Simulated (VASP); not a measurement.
Wanted: the native input for a VASP 6.6.1 run.

| Item | Value |
| --- | --- |
| Task | single point |
| Functional | r2SCAN |
| Potentials or basis | VASP PAW PBE potentials, release 64 (Sr_sv, Ti_sv, O) |
| Cutoff | 660 eV |
| k mesh | 6 × 6 × 6 |
| Occupations | gaussian, width 0.01 eV |
| Spin | no spin polarisation |
| Dipole correction | no |
| Further INCAR settings | ALGO = Normal; EDIFF = 1e-06; NBANDS = 28 |

SrTiO3:

```
Sr Ti O
1.0
     3.90685    0.00000    0.00000
     0.00000    3.90685    0.00000
     0.00000    0.00000    3.90685
Sr Ti O
1 1 3
Direct
  0.00000 0.00000 0.00000
  0.50000 0.50000 0.50000
  0.50000 0.00000 0.50000
  0.50000 0.50000 0.00000
  0.00000 0.50000 0.50000
```

One way to write it, as run:

POSCAR

```
SrTiO3
1.0
    3.9068515070      0.0000000000      0.0000000000
    0.0000000000      3.9068515070      0.0000000000
    0.0000000000      0.0000000000      3.9068515070
Sr Ti O
1 1 3
Direct
    0.0000000000      0.0000000000      0.0000000000
    0.5000000000      0.5000000000      0.5000000000
    0.5000000000      0.0000000000      0.5000000000
    0.5000000000      0.5000000000      0.0000000000
    0.0000000000      0.5000000000      0.5000000000
```

INCAR.step1

```
SYSTEM = SrTiO3
ALGO = Normal ; EDIFF = 1E-5
ENCUT = 660 ; GGA = PE
GGA_COMPAT = .False. ; ISMEAR = 0
LASPH = .True. ; LCHARG = .False.
LREAL = .False. ; LWAVE = .True.
NBANDS = 28 ; NELM = 120
PREC = Accurate ; SIGMA = 0.01
```

INCAR.step2

```
SYSTEM = SrTiO3
ALGO = Normal ; EDIFF = 1E-6
ENCUT = 660 ; GGA_COMPAT = .False.
ISIF = 2 ; ISMEAR = 0
ISTART = 1 ; LASPH = .True.
LCHARG = .False. ; LMIXTAU = .True.
LREAL = .False. ; LWAVE = .False.
METAGGA = R2SCAN ; NBANDS = 28
NELM = 120 ; PREC = Accurate
SIGMA = 0.01
```

KPOINTS

```
k-points
0
Gamma
  6 6 6
  0 0 0
```

Potentials or basis: VASP PAW PBE potentials, release 64 (Sr_sv, Ti_sv, O).

The run is started by

```bash
$ cat potpaw_PBE.64/Sr_sv/POTCAR potpaw_PBE.64/Ti_sv/POTCAR potpaw_PBE.64/O/POTCAR > POTCAR
$ cp INCAR.step1 INCAR
$ mpirun -np 1 vasp_std > vasp.out
$ cp INCAR.step2 INCAR
$ mpirun -np 1 vasp_std > vasp.out
```

Results of the run:

The pressure is 0.7 GPa. The band gap on the k mesh is 2.27 eV (least direct gap 2.66 eV).

Caveat: the PAW data sets were made with another functional, which shifts forces and pressure a little.

Run time: 2.8 min on 1 thread of Intel Xeon 8481C, with other jobs on the host, peak memory 0.24 GiB.
